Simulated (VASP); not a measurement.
Wanted: the native input for a VASP 6.6.1 run.

* Task: relaxation of cell and atoms
* Functional: r2SCAN
* Potentials or basis: VASP PAW PBE potentials, release 64 (Cr_pv)
* Cutoff: 600 eV
* k mesh: 20 × 20 × 20
* Occupations: gaussian, width 0.1 eV
* Spin: no spin polarisation
* Dipole correction: no
* Further INCAR settings: ALGO = Normal; EDIFF = 1e-06; IBRION = 2; EDIFFG = -0.01; NSW = 80; ISIF = 3

The system is Cr.

```xyz
1
Lattice="-1.4163 1.4163 1.4163 1.4163 -1.4163 1.4163 1.4163 1.4163 -1.4163" Properties=species:S:1:pos:R:3 pbc="T T T"
Cr    0.0000    0.0000    0.0000
```

The input as run:

POSCAR

```
Cr
1.0
   -1.4162783789      1.4162783789      1.4162783789
    1.4162783789     -1.4162783789      1.4162783789
    1.4162783789      1.4162783789     -1.4162783789
Cr
1
Direct
    0.0000000000      0.0000000000      0.0000000000
```

INCAR.step1

```
PREC = Accurate ; ENCUT = 600
ISMEAR = 0 ; SIGMA = 0.1
LREAL = F ; LASPH = T
NELM = 100 ; GGA = PE
ALGO = Normal ; EDIFF = 1E-4
LWAVE = T ; LCHARG = F
```

INCAR.step2

```
PREC = Accurate ; ENCUT = 600
EDIFF = 1E-6 ; ISMEAR = 0
SIGMA = 0.1 ; LREAL = F
LASPH = T ; NELM = 100
ALGO = Normal ; ISIF = 3
LWAVE = F ; LCHARG = F
METAGGA = R2SCAN ; LMIXTAU = T
IBRION = 2 ; NSW = 80
EDIFFG = -0.01 ; ISTART = 1
```

KPOINTS

```
regular mesh
0
Gamma
  20 20 20
```

Potentials or basis: VASP PAW PBE potentials, release 64 (Cr_pv).

Launch:

```sh
$ cat potpaw_PBE.64/Cr_pv/POTCAR > POTCAR
$ cp INCAR.step1 INCAR
$ mpirun -np 1 vasp_std > vasp.out
$ cp INCAR.step2 INCAR
$ mpirun -np 1 vasp_std > vasp.out
```

Results of the run:

The relaxed volume is 11.34 Å³/atom, the relaxed cell is a = 2.452 Å, b = 2.452 Å, c = 2.452 Å, α = 109.47°, β = 109.47°, γ = 109.47° and the space group after relaxing (to 0.05 Å) is Im-3m (No. 229). The energy gained by relaxing is 0.0 meV/atom and the ionic steps are 3. The pressure after relaxing is 0.0 GPa. The band gap on the k mesh is zero (band 6 reaches 13.73 eV, above the bottom of band 7 at 10.19 eV).

Caveat: the PAW data sets were made with another functional, which shifts forces and pressure a little; the run has no spin polarisation.

It took 3.9 min on 1 thread of Intel Xeon 6975P-C (shared host), peak memory 0.16 GiB.
